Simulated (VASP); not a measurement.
Here is a VASP 6.6.1 calculation.

INCAR

```
PREC     = Accurate       # precision mode
ENCUT    = 500            # plane-wave cutoff, eV
EDIFF    = 1E-7           # SCF threshold, eV
ISMEAR   = -1             # smearing method
SIGMA    = 0.05           # smearing width, eV
LREAL    = False          # projectors in reciprocal space
LASPH    = True           # aspherical terms in the spheres
NELM     = 120            # most SCF steps
ALGO     = Normal         # electronic algorithm
ISIF     = 3              # what is computed and relaxed
LWAVE    = False          # write WAVECAR
LCHARG   = False          # write CHGCAR
GGA      = PS             # functional
IBRION   = 2              # ionic algorithm
NSW      = 100            # ionic steps
EDIFFG   = -0.002         # ionic threshold
GGA_COMPAT= False        
NELMIN   = 4
```

Contents of KPOINTS:

```
Automatic mesh
0
Gamma
  12 12 12
```

POSCAR

```
NbH2
1.0
    2.2815000000      2.2815000000      0.0000000000
   -2.2815000000      2.2815000000      0.0000000000
    0.0000000000      2.2815000000      2.2815000000
Nb H
1 2
Direct
    0.0000000000      0.0000000000      0.0000000000
    0.2500000000      0.7500000000      0.5000000000
    0.7500000000      0.2500000000      0.5000000000
```

Potentials or basis: VASP PAW PBE potentials, release 64 (Nb_sv, H).

Run with:

```bash
$ cat potpaw_PBE.64/Nb_sv/POTCAR potpaw_PBE.64/H/POTCAR > POTCAR
$ mpirun -np 1 vasp_std > vasp.out
```

(1) Estimate the relaxed cell.

(2) Estimate the band gap on the k mesh.

(3) What does it give for the space group after relaxing (to 0.1 Å)?

Answers

(1) a = 3.192 Å, b = 3.192 Å, c = 3.192 Å, α = 60.00°, β = 60.00°, γ = 90.00°.

(2) zero (an odd number of electrons rules out a gap without spin polarisation).

(3) Fm-3m (No. 225).

Caveat: an odd number of electrons without spin polarisation forces a metal; a magnetic or distorted state may lie lower.

The PBEsol cell relaxation behind this (3 atoms in its input) took 35 s on one MPI rank of Intel Xeon 8481C. The host was shared with other jobs.
